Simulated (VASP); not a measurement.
# Fe2O3 (R-3c) in VASP: single point with PBE

Aim: the single point of Fe2O3 with PBE.

Everything below comes from runs of VASP 6.6.1. Logs are shortened: lines on timing, memory, paths and dates and some standing lists are left out, and cuts for length are marked.

## 1. The cell of the first run

It takes space group R-3c (No. 167, trigonal). The conventional cell has a = 4.773 Å, b = 4.773 Å, c = 13.304 Å, α = 90.00°, β = 90.00°, γ = 120.00°. Fe (site symmetry 3) has 6 O at 1.89 to 1.96 Å and 1 Fe at 2.54 Å within 2.6 Å. Within 2.9 Å of O (site symmetry 2) lie 4 Fe at 1.89 to 1.96 Å and 12 O at 2.59 to 2.84 Å.

## 2. Single point, PBE, collinear spin, ferromagnetic start

INCAR

```
  PREC = Accurate
  ENCUT = 520
  EDIFF = 1E-6
  ISMEAR = 0
  SIGMA = 0.05
  LREAL = F
  LASPH = T
  NELM = 150
  ALGO = Normal
  ISIF = 2
  LWAVE = F
  LCHARG = T
  ISPIN = 2
  MAGMOM = 0.95 0.95 0.95 0.95 0 0 0 0 0 0
  LORBIT = 11
  LMAXMIX = 4
  GGA = PE
  LELF = T
  LVHAR = T
  NBANDS = 49
```

KPOINTS

```
Automatic mesh
0
Gamma
  6 6 6
```

POSCAR

```
Fe2O3
1.0
    2.3865028533      1.3778480648      4.4345385293
   -2.3865028533      1.3778480648      4.4345385293
    0.0000000000     -2.7556961296      4.4345385293
Fe O
4 6
Direct
    0.3454541915      0.3454541915      0.3454541915
    0.1545458085      0.1545458085      0.1545458085
    0.6545458085      0.6545458085      0.6545458085
    0.8454541915      0.8454541915      0.8454541915
    0.5632180992      0.9367819008      0.2500000000
    0.2500000000      0.5632180992      0.9367819008
    0.9367819008      0.2500000000      0.5632180992
    0.4367819008      0.0632180992      0.7500000000
    0.7500000000      0.4367819008      0.0632180992
    0.0632180992      0.7500000000      0.4367819008
```

Potentials or basis: VASP PAW PBE potentials, release 64 (Fe, O).

Launch:

```bash
cat potpaw_PBE.64/Fe/POTCAR potpaw_PBE.64/O/POTCAR > POTCAR
mpirun -np 1 vasp_std > vasp.out
```

OUTCAR:

```text
PREC = Accurate
   ENCUT = 520
   EDIFF = 1E-6
   ISMEAR = 0
   LREAL = F
   LASPH = T
   NELM = 150
   ISIF = 2
   ISPIN = 2
   LORBIT = 11
   GGA = PE

 ion  position               nearest neighbor table
   1  0.345  0.345  0.345-  10 1.89   8 1.89   9 1.89   5 1.96   7 1.96   6 1.96   2 2.54   3 2.77
                             3 2.77   3 2.77
   2  0.155  0.155  0.155-   9 1.89   8 1.89  10 1.89   5 1.96   7 1.96   6 1.96   1 2.54   4 2.77
                             4 2.77   4 2.77
   3  0.655  0.655  0.655-   7 1.89   5 1.89   6 1.89   8 1.96   9 1.96  10 1.96   4 2.54   1 2.77
                             1 2.77   1 2.77
   4  0.845  0.845  0.845-   6 1.89   5 1.89   7 1.89   8 1.96   9 1.96  10 1.96   3 2.54   2 2.77
                             2 2.77   2 2.77
   5  0.563  0.937  0.250-   3 1.89   4 1.89   1 1.96   2 1.96
   6  0.250  0.563  0.937-   4 1.89   3 1.89   1 1.96   2 1.96
   7  0.937  0.250  0.563-   3 1.89   4 1.89   1 1.96   2 1.96
   8  0.437  0.063  0.750-   1 1.89   2 1.89   3 1.96   4 1.96
   9  0.750  0.437  0.063-   2 1.89   1 1.89   3 1.96   4 1.96
  10  0.063  0.750  0.437-   1 1.89   2 1.89   3 1.96   4 1.96

  LATTYP: Found a trigonal (rhomboedric) cell.
 ALAT       =     5.2210145687
 COS(alpha) =     0.5821272017

  Lattice vectors:

 A1 = (   2.3865028533,   1.3778480648,   4.4345385293)
 A2 = (  -2.3865028533,   1.3778480648,   4.4345385293)
 A3 = (   0.0000000000,  -2.7556961296,   4.4345385293)

Analysis of symmetry for initial positions (statically):
=====================================================================
 Subroutine PRICEL returns:
 Original cell was already a primitive cell.

 Routine SETGRP: Setting up the symmetry group for a
 trigonal (rhombohedral) supercell.

 Subroutine GETGRP returns: Found 12 space group operations
 (whereof  6 operations were pure point group operations)
 out of a pool of 12 trial point group operations.

The static configuration has the point symmetry S_6 .
 The point group associated with its full space group is D_3d.

Analysis of symmetry for dynamics (positions and initial velocities):
=====================================================================
 Subroutine PRICEL returns:
 Original cell was already a primitive cell.

 Routine SETGRP: Setting up the symmetry group for a
 trigonal (rhombohedral) supercell.

 Subroutine GETGRP returns: Found 12 space group operations
 (whereof  6 operations were pure point group operations)
 out of a pool of 12 trial point group operations.

The dynamic configuration has the point symmetry S_6 .
 The point group associated with its full space group is D_3d.

Analysis of structural, dynamic, and magnetic symmetry:
=====================================================================
 Subroutine PRICEL returns:
 Original cell was already a primitive cell.

 Routine SETGRP: Setting up the symmetry group for a
 trigonal (rhombohedral) supercell.

 Subroutine GETGRP returns: Found 12 space group operations
 (whereof  6 operations were pure point group operations)
 out of a pool of 12 trial point group operations.

The overall configuration has the point symmetry S_6 .
 The point group associated with its full space group is D_3d.

 Subroutine INISYM returns: Found 12 space group operations
 (whereof  6 operations are pure point group operations),
 and found     1 'primitive' translations

----------------------------------------------------------------------------------------

                                     Primitive cell

  volume of cell :      87.4909

  direct lattice vectors                    reciprocal lattice vectors
     2.386502853  1.377848065  4.434538529     0.209511587  0.120961571  0.075167536
    -2.386502853  1.377848065  4.434538529    -0.209511587  0.120961571  0.075167536
     0.000000000 -2.755696130  4.434538529     0.000000000 -0.241923142  0.075167536

  length of vectors
     5.221014569  5.221014569  5.221014569     0.253331729  0.253331729  0.253331729

  position of ions in fractional coordinates (direct lattice)
     0.345454191  0.345454191  0.345454191
     0.154545809  0.154545809  0.154545809
     0.654545809  0.654545809  0.654545809
     0.845454191  0.845454191  0.845454191
     0.563218099  0.936781901  0.250000000
     0.250000000  0.563218099  0.936781901
     0.936781901  0.250000000  0.563218099
     0.436781901  0.063218099  0.750000000
     0.750000000  0.436781901  0.063218099
     0.063218099  0.750000000  0.436781901

  ion indices of the primitive-cell ions
   primitive index   ion index
                 1           1
                 2           2
                 3           3
                 4           4
                 5           5
                 6           6
                 7           7
                 8           8
                 9           9
                10          10

----------------------------------------------------------------------------------------

 KPOINTS: Automatic mesh

Automatic generation of k-mesh.
 Grid dimensions read from file:
 generate k-points for:    6    6    6

 Generating k-lattice:

  Cartesian coordinates                     Fractional coordinates (reciprocal lattice)
     0.034918598  0.020160262  0.012527923     0.166666667  0.000000000 -0.000000000
    -0.034918598  0.020160262  0.012527923     0.000000000  0.166666667 -0.000000000
     0.000000000 -0.040320524  0.012527923    -0.000000000 -0.000000000  0.166666667

  Length of vectors
     0.042221955  0.042221955  0.042221955

  Shift w.r.t. Gamma in fractional coordinates (k-lattice)
     0.000000000  0.000000000  0.000000000

 Subroutine IBZKPT returns following result:
 ===========================================

 Found     32 irreducible k-points:

 Following reciprocal coordinates:
            Coordinates               Weight
  0.000000  0.000000  0.000000      1.000000
  0.166667 -0.000000  0.000000      6.000000
  0.333333 -0.000000 -0.000000      6.000000
  0.500000  0.000000  0.000000      3.000000
  0.166667  0.166667  0.000000      6.000000
  0.333333  0.166667  0.000000     12.000000
[... 16 lines left out ...]
  0.500000  0.500000  0.166667      6.000000
 -0.333333  0.500000  0.166667     12.000000
 [... further k-points ...]
   k-points           NKPTS =     32   k-points in BZ     NKDIM =     32   number of bands    NBANDS=     49
   number of dos      NEDOS =    301   number of ions     NIONS =     10
   total plane-waves  NPLWV =  64000
   dimension x,y,z NGX =    40 NGY =   40 NGZ =   40
   dimension x,y,z NGXF=    80 NGYF=   80 NGZF=   80
   ions per type =               4   6
   NGX,Y,Z   is equivalent  to a cutoff of  12.74, 12.74, 12.74 a.u.
   NGXF,Y,Z  is equivalent  to a cutoff of  25.47, 25.47, 25.47 a.u.
 SYSTEM =  unknown system
   PREC   = accura    normal or accurate (medium, high low for compatibility)
   ISTART =      0    job   : 0-new  1-cont  2-samecut
   ICHARG =      2    charge: 1-file 2-atom 10-const
   ISPIN  =      2    spin polarized calculation?
   LNONCOLLINEAR =      F non collinear calculations
   LSORBIT =      F    spin-orbit coupling
   LASPH  =      T    aspherical Exc in radial PAW
   ENCUT  =  520.0 eV  38.22 Ry    6.18 a.u.   9.71  9.71  9.71*2*pi/ulx,y,z
   NELM   =    150;   NELMIN=  2; NELMDL= -5     # of ELM steps
   EDIFF  = 0.1E-05   stopping-criterion for ELM
   LREAL  =      F    real-space projection
   EDIFFG = 0.1E-04   stopping-criterion for IOM
   NSW    =      0    number of steps for IOM
   IBRION =     -1    ionic relax: 0-MD 1-quasi-New 2-CG
   NFREE  =      0    steps in history (QN), initial steepest desc. (CG)
   ISIF   =      2    stress and relaxation
   ISYM   =      2    0-nonsym 1-usesym 2-fastsym
   POTIM  = 0.5000    time-step for ionic-motion
   TEBEG  =    0.0;   TEEND  =   0.0 temperature during run
   PSTRESS=    0.0 pullay stress
   NELECT =      68.0000    total number of electrons
   NUPDOWN=      -1.0000    fix difference up-down
   EMIN   =  10.00;   EMAX   =-10.00  energy-range for DOS
   EFERMI =   0.00;   METHOD = LEGACY
   ISMEAR =     0;   SIGMA  =   0.05  broadening in eV -4-tet -1-fermi 0-gaus
   EFERMI_NEDOS =   21; number of points for ismear=-14 and -15
   IALGO  =     38    algorithm
   IMIX   =      4    mixing-type and parameters
     AMIX     =   0.40;   BMIX     =  1.00
     AMIX_MAG =   1.60;   BMIX_MAG =  1.00
  volume/ion in A,a.u.               =       8.75        59.04
  Fermi-wavevector in a.u.,A,eV,Ry     =   1.505186  2.844389 30.825150  2.265585
  Thomas-Fermi vector in A             =   2.616068
   LORBIT       =     11    0 simple, 1 ext, 2 COOP (PROOUT), +10 PAW based schemes
   GGA     = PE    functional components
   LHFCALC =     F    Hartree Fock is set to
   AEXX    =    0.0000 exact exchange contribution
   IVDW    =     0    specifies the selected vdW correction
   LEPSILON=     F    determine dielectric tensor
   LRPA    =     F    only Hartree local field effects (RPA)
 spin polarized calculation
 Gauss-broadening in eV      SIGMA  =   0.05
  energy-cutoff  :      520.00
  volume of cell :       87.49
 maximum number of plane-waves:      2386
   NGX = 19   NGY = 19   NGZ = 19

 number of electron      68.0000002 magnetization       4.0003065

 Free energy of the ion-electron system (eV)
  ---------------------------------------------------
  ext. energy  EPLUGINS =         0.00000000
  ---------------------------------------------------
  free energy    TOTEN  =       -74.62096297 eV

  energy without entropy =      -74.60654298  energy(sigma->0) =      -74.61375298

 E-fermi :   5.5887     XC(G=0): -12.4327

 val. band max:        5.5851325585   @ k =  -0.3333   0.3333   0.3333
 cond. band min:       5.5891340843   @ k =   0.5000   0.5000   0.1667
 fundamental gap:      0.0040015258
 Fermi energy:         5.5886840631

 spin component 1

 k-point     1 :       0.0000    0.0000    0.0000
  band No.  band energies     occupation
      1     -15.5682      1.00000
      2     -13.6822      1.00000
      3     -13.6548      1.00000
      4     -13.6548      1.00000
      5     -13.5082      1.00000
      6     -13.5082      1.00000
[... 1165 lines left out ...]
     45      14.9303      0.00000
     46      15.2404      0.00000

 [... further k-points ...]

 spin component 2

 k-point     1 :       0.0000    0.0000    0.0000
  band No.  band energies     occupation
      1     -15.5048      1.00000
      2     -13.6227      1.00000
      3     -13.5905      1.00000
      4     -13.5905      1.00000
      5     -13.4466      1.00000
      6     -13.4466      1.00000
[... 1165 lines left out ...]
     45      15.0599      0.00000
     46      15.3705      0.00000

 [... further k-points ...]

 [bands above 46 left out]

------------------------ aborting loop because EDIFF is reached ----------------------------------------

  FORCE on cell =-STRESS in cart. coord.  units (eV):
  Direction    XX          YY          ZZ          XY          YZ          ZX
  --------------------------------------------------------------------------------------
  -------------------------------------------------------------------------------------
  Total        0.9094397      0.9094397      0.8845915      0.0000000     -0.0000000     -0.0000000
  in kB       16.6541132     16.6541132     16.1990812      0.0000000     -0.0000000     -0.0000000
  external PRESSURE =      16.5024359 kB  Pullay stress =       0.0000000 kB

 VOLUME and BASIS-vectors are now :
 -----------------------------------------------------------------------------
  energy-cutoff  :      520.00
  volume of cell :       87.49
      direct lattice vectors                 reciprocal lattice vectors
     2.386502853  1.377848065  4.434538529     0.209511587  0.120961571  0.075167536
    -2.386502853  1.377848065  4.434538529    -0.209511587  0.120961571  0.075167536
     0.000000000 -2.755696130  4.434538529     0.000000000 -0.241923142  0.075167536

 POSITION                                       TOTAL-FORCE (eV/Angst)
 -----------------------------------------------------------------------------------
      0.00000      0.00000      4.59579        -0.000000      0.000000      0.042348
      0.00000      0.00000      2.05602        -0.000000     -0.000000     -0.042348
      0.00000      0.00000      8.70783        -0.000000     -0.000000     -0.042348
      0.00000      0.00000     11.24760        -0.000000     -0.000000      0.042348
     -0.89151      1.37785      7.76044         0.022294      0.000000     -0.000000
     -0.74750     -1.46100      7.76044        -0.011147      0.019307     -0.000000
      1.63901      0.08315      7.76044        -0.011147     -0.019307     -0.000000
      0.89151     -1.37785      5.54317        -0.022294      0.000000      0.000000
      0.74750      1.46100      5.54317         0.011147     -0.019307     -0.000000
     -1.63901     -0.08315      5.54317         0.011147      0.019307     -0.000000
 -----------------------------------------------------------------------------------
    total drift:                               -0.000000      0.000000     -0.000000

  FREE ENERGIE OF THE ION-ELECTRON SYSTEM (eV)
  ---------------------------------------------------
  free  energy   TOTEN  =       -74.6209629744 eV

  energy  without entropy=      -74.6065429826  energy(sigma->0) =      -74.61375298

 total charge

# of ion       s       p       d       tot
------------------------------------------
    1        0.409   0.654   6.306   7.369
    2        0.409   0.654   6.306   7.369
    3        0.409   0.654   6.306   7.369
    4        0.409   0.654   6.306   7.369
    5        1.561   3.452   0.000   5.013
    6        1.561   3.452   0.000   5.013
    7        1.561   3.452   0.000   5.013
    8        1.561   3.452   0.000   5.013
    9        1.561   3.452   0.000   5.013
   10        1.561   3.452   0.000   5.013
--------------------------------------------------
tot         11.007  23.328  25.222  59.557

 magnetization (x)

# of ion       s       p       d       tot
------------------------------------------
    1        0.007   0.010   0.927   0.943
    2        0.007   0.010   0.927   0.943
    3        0.007   0.010   0.927   0.943
    4        0.007   0.010   0.927   0.943
    5        0.000   0.028   0.000   0.028
    6        0.000   0.028   0.000   0.028
    7        0.000   0.028   0.000   0.028
    8        0.000   0.028   0.000   0.028
    9        0.000   0.028   0.000   0.028
   10        0.000   0.028   0.000   0.028
--------------------------------------------------
tot          0.028   0.207   3.707   3.941
```

It took 7.9 min on 1 thread of Intel Xeon (Emerald Rapids), shared host; peak memory 0.4 GiB.

Results:

| Quantity | Value |
| --- | --- |
| Free energy | -74.6210 eV |
| Pressure | 1.7 GPa |
| Largest force | 0.042 eV/Å |
| Band gap on the k mesh | zero (filled and empty bands overlap) |
| Net moment | 4.00 μB per cell |
| Site moments | Fe +0.94; O +0.03 μB |
| Valence electrons inside the program's atomic spheres | Fe 7.37; O 5.01 |

Forces in eV/Å, atoms in the order of the input:
```
Fe   0.000  0.000  0.042
Fe   0.000  0.000 -0.042
Fe   0.000  0.000 -0.042
Fe   0.000  0.000  0.042
O    0.022  0.000  0.000
O   -0.011  0.019  0.000
O   -0.011 -0.019  0.000
O   -0.022  0.000  0.000
O    0.011 -0.019  0.000
O    0.011  0.019  0.000
```

Levels at points of the mesh, in eV from the Fermi level:
Spin up:
| k point | band 33 | band 34 | band 35 | band 36 | band 37 | band 38 | band 39 | band 40 |
| --- | --- | --- | --- | --- | --- | --- | --- | --- |
| (0.00, 0.00, 0.00) | -1.03 | -0.61 | -0.55 | -0.55 | 0.44 | 0.44 | 0.61 | 0.61 |
| (0.50, 0.00, 0.00) | -0.96 | -0.96 | -0.84 | -0.84 | 1.00 | 1.00 | 1.21 | 1.21 |
| (0.50, 0.50, 0.00) | -0.94 | -0.83 | -0.73 | -0.73 | 0.32 | 0.47 | 0.68 | 1.08 |
| (0.50, 0.50, 0.50) | -0.84 | -0.84 | -0.84 | -0.84 | 1.06 | 1.06 | 1.06 | 1.06 |
Spin down:
```csv
k point,band 30,band 31,band 32,band 33,band 34,band 35
"(0.00, 0.00, 0.00)",-0.66,-0.66,-0.30,0.30,0.30,0.46
"(0.50, 0.00, 0.00)",-0.34,-0.10,-0.10,-0.02,-0.02,0.45
"(0.50, 0.50, 0.00)",-0.35,-0.26,-0.06,0.07,0.32,0.40
"(0.50, 0.50, 0.50)",-0.07,-0.04,-0.04,-0.04,-0.04,0.05
```

Caveat: semilocal functionals often make such compounds metallic where correlation or magnetic order opens a gap, which also shifts bond lengths; the run started ferromagnetic, and an antiferromagnetic order may lie lower in energy.
